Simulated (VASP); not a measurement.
# Nb (Fm-3m) in VASP: relaxation of volume and atoms at fixed shape with PBEsol

Aim: the relaxation of volume and atoms at fixed shape of Nb with PBEsol.

Everything below comes from runs of VASP 6.6.1. Logs are shortened: lines on timing, memory, paths and dates and some standing lists are left out, and cuts for length are marked.

## (1) The cell of the first run

The structure is cubic, space group Fm-3m (No. 225). Conventional cell: a = 4.190 Å, b = 4.190 Å, c = 4.190 Å, α = 90.00°, β = 90.00°, γ = 90.00°. Nb (site symmetry m-3m) has 12 Nb at 2.96 Å within 3.9 Å.

This isn't the form of Nb at room conditions, which is bcc.

## (2) Relaxation of volume and atoms at fixed shape, PBEsol

The input, INCAR:

```
PREC     = Accurate       # precision mode
ENCUT    = 500            # plane-wave cutoff, eV
EDIFF    = 1E-7           # SCF threshold, eV
ISMEAR   = 0              # smearing method
SIGMA    = 0.05           # smearing width, eV
LREAL    = F              # projectors in reciprocal space
LASPH    = T              # aspherical terms in the spheres
NELM     = 120            # most SCF steps
ALGO     = Normal         # electronic algorithm
ISIF     = 8              # what is computed and relaxed
LWAVE    = F              # write WAVECAR
LCHARG   = F              # write CHGCAR
GGA      = PS             # functional
IBRION   = 2              # ionic algorithm
NSW      = 80             # ionic steps
EDIFFG   = -0.02          # ionic threshold
GGA_COMPAT= F            
NELMIN   = 4
```

The input, KPOINTS:

```
Automatic mesh
0
Gamma
  5 5 5
```

The input, POSCAR:

```
Nb
1.0
    4.1900000000      0.0000000000      0.0000000000
    0.0000000000      4.1900000000      0.0000000000
    0.0000000000      0.0000000000      4.1900000000
Nb
4
Direct
    0.0000000000      0.0000000000      0.0000000000
    0.0000000000      0.5000000000      0.5000000000
    0.5000000000      0.0000000000      0.5000000000
    0.5000000000      0.5000000000      0.0000000000
```

Potentials or basis: VASP PAW PBE potentials, release 64 (Nb_sv).

Run with:

```
$ cat potpaw_PBE.64/Nb_sv/POTCAR > POTCAR
$ mpirun -np 1 vasp_std > vasp.out
```

OUTCAR:

```text
PREC = Accurate
   ENCUT = 500
   EDIFF = 1E-7
   ISMEAR = 0
   LREAL = F
   LASPH = T
   NELM = 120
   ISIF = 8
   GGA = PS
   IBRION = 2
   NSW = 80
   EDIFFG = -0.02
   NELMIN = 4

 ion  position               nearest neighbor table
   1  0.000  0.000  0.000-   2 2.96   3 2.96   4 2.96   2 2.96   3 2.96   2 2.96   4 2.96   2 2.96
                             3 2.96   4 2.96   3 2.96   4 2.96
   2  0.000  0.500  0.500-   1 2.96   3 2.96   4 2.96   1 2.96   4 2.96   1 2.96   3 2.96   1 2.96
                             3 2.96   4 2.96   4 2.96   3 2.96
   3  0.500  0.000  0.500-   1 2.96   2 2.96   4 2.96   1 2.96   4 2.96   2 2.96   4 2.96   4 2.96
                             1 2.96   2 2.96   1 2.96   2 2.96
   4  0.500  0.500  0.000-   1 2.96   2 2.96   3 2.96   2 2.96   3 2.96   1 2.96   3 2.96   3 2.96
                             1 2.96   2 2.96   2 2.96   1 2.96

  LATTYP: Found a simple cubic cell.
 ALAT       =     4.1900000000

  Lattice vectors:

 A1 = (   4.1900000000,   0.0000000000,   0.0000000000)
 A2 = (   0.0000000000,   4.1900000000,   0.0000000000)
 A3 = (   0.0000000000,   0.0000000000,   4.1900000000)

Analysis of symmetry for initial positions (statically):
=====================================================================
 Subroutine PRICEL returns following result:

  LATTYP: Found a face centered cubic cell.
 ALAT       =     4.1900000000

  Lattice vectors:

 A1 = (   2.0950000000,  -2.0950000000,   0.0000000000)
 A2 = (   2.0950000000,   0.0000000000,   2.0950000000)
 A3 = (   0.0000000000,  -2.0950000000,   2.0950000000)

   4 primitive cells build up your supercell.

 Routine SETGRP: Setting up the symmetry group for a
 simple cubic supercell.

 Subroutine GETGRP returns: Found 48 space group operations
 (whereof 48 operations were pure point group operations)
 out of a pool of 48 trial point group operations.

The static configuration has the point symmetry O_h .

Analysis of symmetry for dynamics (positions and initial velocities):
=====================================================================
 Subroutine PRICEL returns following result:

  LATTYP: Found a face centered cubic cell.
 ALAT       =     4.1900000000

  Lattice vectors:

 A1 = (   2.0950000000,  -2.0950000000,   0.0000000000)
 A2 = (   2.0950000000,   0.0000000000,   2.0950000000)
 A3 = (   0.0000000000,  -2.0950000000,   2.0950000000)

   4 primitive cells build up your supercell.

 Routine SETGRP: Setting up the symmetry group for a
 simple cubic supercell.

 Subroutine GETGRP returns: Found 48 space group operations
 (whereof 48 operations were pure point group operations)
 out of a pool of 48 trial point group operations.

The dynamic configuration has the point symmetry O_h .

 Subroutine INISYM returns: Found 48 space group operations
 (whereof 48 operations are pure point group operations),
 and found     4 'primitive' translations

----------------------------------------------------------------------------------------

                                     Primitive cell

  volume of cell :      18.3900

  direct lattice vectors                    reciprocal lattice vectors
     2.095000000 -2.095000000  0.000000000     0.238663484 -0.238663484 -0.238663484
     2.095000000  0.000000000  2.095000000     0.238663484  0.238663484  0.238663484
     0.000000000 -2.095000000  2.095000000    -0.238663484 -0.238663484  0.238663484

  length of vectors
     2.962777413  2.962777413  2.962777413     0.413377281  0.413377281  0.413377281

  position of ions in fractional coordinates (direct lattice)
     0.000000000  0.000000000  0.000000000

  ion indices of the primitive-cell ions
   primitive index   ion index
                 1           1

----------------------------------------------------------------------------------------

 KPOINTS: Automatic mesh

Automatic generation of k-mesh.
 Grid dimensions read from file:
 generate k-points for:    5    5    5

 Generating k-lattice:

  Cartesian coordinates                     Fractional coordinates (reciprocal lattice)
     0.047732697  0.000000000  0.000000000     0.200000000  0.000000000  0.000000000
     0.000000000  0.047732697  0.000000000     0.000000000  0.200000000  0.000000000
     0.000000000  0.000000000  0.047732697     0.000000000  0.000000000  0.200000000

  Length of vectors
     0.047732697  0.047732697  0.047732697

  Shift w.r.t. Gamma in fractional coordinates (k-lattice)
     0.000000000  0.000000000  0.000000000

 Subroutine IBZKPT returns following result:
 ===========================================

 Found     10 irreducible k-points:

 Following reciprocal coordinates:
            Coordinates               Weight
  0.000000  0.000000  0.000000      1.000000
  0.200000  0.000000  0.000000      6.000000
  0.400000  0.000000  0.000000      6.000000
  0.200000  0.200000  0.000000     12.000000
  0.400000  0.200000  0.000000     24.000000
  0.400000  0.400000  0.000000     12.000000
  0.200000  0.200000  0.200000      8.000000
  0.400000  0.200000  0.200000     24.000000
  0.400000  0.400000  0.200000     24.000000
  0.400000  0.400000  0.400000      8.000000
   k-points           NKPTS =     10   k-points in BZ     NKDIM =     10   number of bands    NBANDS=     31
   number of dos      NEDOS =    301   number of ions     NIONS =      4
   total plane-waves  NPLWV =  32768
   dimension x,y,z NGX =    32 NGY =   32 NGZ =   32
   dimension x,y,z NGXF=    64 NGYF=   64 NGZF=   64
   ions per type =               4
   NGX,Y,Z   is equivalent  to a cutoff of  12.70, 12.70, 12.70 a.u.
   NGXF,Y,Z  is equivalent  to a cutoff of  25.39, 25.39, 25.39 a.u.
 SYSTEM =  unknown system
   PREC   = accura    normal or accurate (medium, high low for compatibility)
   ISTART =      0    job   : 0-new  1-cont  2-samecut
   ICHARG =      2    charge: 1-file 2-atom 10-const
   ISPIN  =      1    spin polarized calculation?
   LNONCOLLINEAR =      F non collinear calculations
   LSORBIT =      F    spin-orbit coupling
   LASPH  =      T    aspherical Exc in radial PAW
   ENCUT  =  500.0 eV  36.75 Ry    6.06 a.u.   7.64  7.64  7.64*2*pi/ulx,y,z
   NELM   =    120;   NELMIN=  4; NELMDL= -5     # of ELM steps
   EDIFF  = 0.1E-06   stopping-criterion for ELM
   LREAL  =      F    real-space projection
   EDIFFG = -.2E-01   stopping-criterion for IOM
   NSW    =     80    number of steps for IOM
   IBRION =      2    ionic relax: 0-MD 1-quasi-New 2-CG
   NFREE  =      1    steps in history (QN), initial steepest desc. (CG)
   ISIF   =      8    stress and relaxation
   ISYM   =      2    0-nonsym 1-usesym 2-fastsym
   POTIM  = 0.5000    time-step for ionic-motion
   TEBEG  =    0.0;   TEEND  =   0.0 temperature during run
   PSTRESS=    0.0 pullay stress
   NELECT =      52.0000    total number of electrons
   NUPDOWN=      -1.0000    fix difference up-down
   EMIN   =  10.00;   EMAX   =-10.00  energy-range for DOS
   EFERMI =   0.00;   METHOD = LEGACY
   ISMEAR =     0;   SIGMA  =   0.05  broadening in eV -4-tet -1-fermi 0-gaus
   EFERMI_NEDOS =   21; number of points for ismear=-14 and -15
   IALGO  =     38    algorithm
   IMIX   =      4    mixing-type and parameters
     AMIX     =   0.40;   BMIX     =  1.00
     AMIX_MAG =   1.60;   BMIX_MAG =  1.00
  volume/ion in A,a.u.               =      18.39       124.10
  Fermi-wavevector in a.u.,A,eV,Ry     =   1.458351  2.755883 28.936684  2.126786
  Thomas-Fermi vector in A             =   2.575045
   LORBIT       =      0    0 simple, 1 ext, 2 COOP (PROOUT), +10 PAW based schemes
   GGA     = PS    functional components
   LHFCALC =     F    Hartree Fock is set to
   AEXX    =    0.0000 exact exchange contribution
   IVDW    =     0    specifies the selected vdW correction
   LEPSILON=     F    determine dielectric tensor
   LRPA    =     F    only Hartree local field effects (RPA)
 conjugate gradient relaxation of ions
 non-spin polarized calculation
 Gauss-broadening in eV      SIGMA  =   0.05
  energy-cutoff  :      500.00
  volume of cell :       73.56
 maximum number of plane-waves:      1887
 NGX is ok and might be reduce to    32

--------------------------------------- Ionic step        1  -------------------------------------------

 number of electron      52.0000010 magnetization

 Free energy of the ion-electron system (eV)
  ---------------------------------------------------
  ext. energy  EPLUGINS =         0.00000000
  ---------------------------------------------------
  free energy    TOTEN  =       -42.42394100 eV

  energy without entropy =      -42.41374675  energy(sigma->0) =      -42.41884388

------------------------ aborting loop because EDIFF is reached ----------------------------------------

  FORCE on cell =-STRESS in cart. coord.  units (eV):
  Direction    XX          YY          ZZ          XY          YZ          ZX
  --------------------------------------------------------------------------------------
  -------------------------------------------------------------------------------------
  Total       -0.7875594     -0.7875594     -0.7875594     -0.0000000      0.0000000     -0.0000000
  in kB      -17.1534631    -17.1534631    -17.1534631     -0.0000000      0.0000000     -0.0000000
  external PRESSURE =     -17.1534631 kB  Pullay stress =       0.0000000 kB
[... 61 lines left out ...]
  energy  without entropy=      -42.4018878693  energy(sigma->0) =      -42.40700051

--------------------------------------- Ionic step        3  -------------------------------------------

 number of electron      52.0000009 magnetization

 Free energy of the ion-electron system (eV)
  ---------------------------------------------------
  ext. energy  EPLUGINS =         0.00000000
  ---------------------------------------------------
  free energy    TOTEN  =       -42.42767903 eV

  energy without entropy =      -42.41729286  energy(sigma->0) =      -42.42248595

 E-fermi :  11.1682     XC(G=0): -12.5750

 val. band max:       11.1566411288   @ k =   0.4000   0.4000   0.2000
 cond. band min:      11.2498466770   @ k =   0.4000   0.4000   0.4000
 fundamental gap:      0.0932055482
 Fermi energy:        11.1681905452

 k-point     1 :       0.0000    0.0000    0.0000
  band No.  band energies     occupation
      1     -43.4343      2.00000
      2     -43.1423      2.00000
      3     -43.1423      2.00000
      4     -43.1423      2.00000
      5     -20.0080      2.00000
      6     -20.0080      2.00000
[... 360 lines left out ...]
  FREE ENERGIE OF THE ION-ELECTRON SYSTEM (eV)
  ---------------------------------------------------
  free  energy   TOTEN  =       -42.4276790317 eV

  energy  without entropy=      -42.4172928621  energy(sigma->0) =      -42.42248595

 reached required accuracy - stopping structural energy minimisation
```

Wall time 64 s (1 thread of Intel Xeon 8481C, shared host); peak memory 0.18 GiB.

Results:

* Free energy: -42.4277 eV
* Relaxed volume: 18.22 Å³/atom
* Relaxed cell: a = 4.177 Å, b = 4.177 Å, c = 4.177 Å, α = 90.00°, β = 90.00°, γ = 90.00°
* Space group after relaxing (to 0.1 Å): Fm-3m (No. 225)
* Energy gained by relaxing: 0.9 meV/atom
* Ionic steps: 3
* Pressure after relaxing: 0.0 GPa
* Band gap on the k mesh: zero (bands 26 and 27 overlap by 1.27 eV)

Step by step:
| step | energy change (eV) | largest force (eV/Å) | pressure (GPa) | volume (Å³) |
| --- | --- | --- | --- | --- |
| 1 | 0.0000 | 0.0000 | -1.72 | 73.56 |
| 2 | 0.0118 | 0.0000 | 3.66 | 71.48 |
| 3 | -0.0037 | 0.0000 | -0.01 | 72.87 |

Final structure:
```
Nb
1.0
     4.17689    0.00000    0.00000
     0.00000    4.17689    0.00000
     0.00000    0.00000    4.17689
Nb
4
Direct
  0.00000 0.00000 0.00000
  0.00000 0.50000 0.50000
  0.50000 0.00000 0.50000
  0.50000 0.50000 0.00000
```

Caveat: the PAW data sets were made with another functional, which shifts forces and pressure a little.

The gap in the log of VASP goes by the Fermi energy; the results here count the filled bands.